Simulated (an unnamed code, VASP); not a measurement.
One calculation of GaFe3, two programs

```xyz
4
Lattice="3.5490 0.0000 0.0000 0.0000 3.5487 0.0000 0.0000 0.0000 3.5490" Properties=species:S:1:pos:R:3 pbc="T T T"
Ga    0.0230    0.0041    0.0010
Fe    0.0230    1.7785    1.7755
Fe    1.7975    0.0041    1.7755
Fe    1.7975    1.7785    0.0010
```

Alike in both runs: functional LDA; k mesh 6 × 6 × 6; occupations fermi-dirac, width 0.05 eV; collinear spin.

The unnamed code relaxed the structure, and its values are those at the end. VASP's run is a single point on that final structure, the one shown.

|  | VASP | unnamed code |
| --- | --- | --- |
| version | VASP 6.6.1 | unnamed code |
| potentials or method | VASP PAW LDA potentials, release 64 (Ga_d, Fe) | PAW with the unnamed code's default frozen-core files, scalar-relativistic |
| plane-wave cutoff (eV) | 520 | 420 |
| valence electrons in the cell | 37 | 61 |

The unnamed code gave:

| Property | Result |
| --- | --- |
| pressure (GPa) | 0.0 |
| net moment per atom (μB) | 1.62 |
| size of the moment on the site where the two differ most (μB) | 2.17 |

Question: What did VASP give for the same quantities?

Answer: Pressure (GPa): -0.7; net moment per atom (μB): 1.57; size of the moment on the site where the two differ most (μB): 2.09.

LDA's correlation is that of Perdew and Zunger in VASP and of Perdew and Wang (1992) in the unnamed code. Site moments also hang on the region over which each program counts them. VASP's potentials hold 37 valence electrons a cell and the unnamed code's 61, so a difference there can come from the potentials and not from the codes.

Cost of the runs:

- unnamed code: 6.6 min of wall time on 1 thread of an Intel Xeon Platinum 8259CL (Skylake/Cascade Lake), started by `dft run input.yaml --threads 1 --pin off --max-ram 6144MiB --backend cpu --events-out ev --progress --plain --runs-dir out`.

Each run was timed once on a host shared with other jobs, which can slow it. The unnamed code's time covers its whole relaxation, of 8 steps. The unnamed code was a development build. These times show the scale of the cost.
